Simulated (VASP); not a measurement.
Runs of VASP 6.6.1 on Te. The structure is that of space group P6/mmm (No. 191), or close to it. The cells are those of the table. This isn't the form of Te at room conditions, which is trigonal, of chains.

```csv
task,cell,k mesh,gap on the mesh (eV),pressure (GPa)
single point,"a = 5.732, b = 5.732, c = 3.370 Å, angles 90.0, 90.0, 120.0°, 3 atoms",8 × 8 × 11,none,(b)
single point,"a = 5.354, b = 5.354, c = 3.148 Å, angles 90.0, 90.0, 120.0°, 3 atoms",8 × 8 × 11,none,8.1
relaxation of cell and atoms,"relaxed from a = 5.462, b = 5.462, c = 3.348 Å, angles 90.0, 90.0, 120.0°, 3 atoms",7 × 7 × 9,none,0.0
single point,"a = 5.587, b = 5.587, c = 3.285 Å, angles 90.0, 90.0, 120.0°, 3 atoms",7 × 7 × 9,none,-0.1
single point,"a = 5.802, b = 5.802, c = 3.411 Å, angles 90.0, 90.0, 120.0°, 3 atoms",8 × 8 × 11,none,-4.3
single point,"a = 5.434, b = 5.434, c = 3.195 Å, angles 90.0, 90.0, 120.0°, 3 atoms",8 × 8 × 11,none,(a)
single point,"a = 5.511, b = 5.511, c = 3.240 Å, angles 90.0, 90.0, 120.0°, 3 atoms",8 × 8 × 11,none,1.9
single point,"a = 5.587, b = 5.587, c = 3.285 Å, angles 90.0, 90.0, 120.0°, 3 atoms",9 × 9 × 13,none,-0.1
single point,"a = 5.660, b = 5.660, c = 3.328 Å, angles 90.0, 90.0, 120.0°, 3 atoms",8 × 8 × 11,none,-1.9
```

Alike in all rows: level revPBE; potentials or basis VASP PAW PBE potentials, release 64 (Te); no spin polarisation; cutoff (eV) 500; smearing fermi-dirac 0.1 eV.

Task: Fill in the values left out.

Result: (a) 4.6; (b) -3.3.

Caveats: the PAW data sets were made with another functional, which shifts forces and pressure a little; spin-orbit coupling is left out, which moves the levels of the heavy elements; the cell stands under tension (at least some runs); the cell stands under pressure (at least some runs).

A k mesh can miss the band edges, and the runs leave out spin-orbit coupling on Te.

A gap of «none» marks levels without a gap at the run's occupations.

Wall time of the runs with 3 atoms in the input: revPBE single point (8 runs), 28 to 92 s each; revPBE cell relaxation, 3 min. They ran on one MPI rank of various Intel Xeon processors. Launch command: `mpirun -np 1 vasp_std > vasp.out`. This isn't a like-for-like benchmark. The hosts were shared with other jobs, which can slow a run.
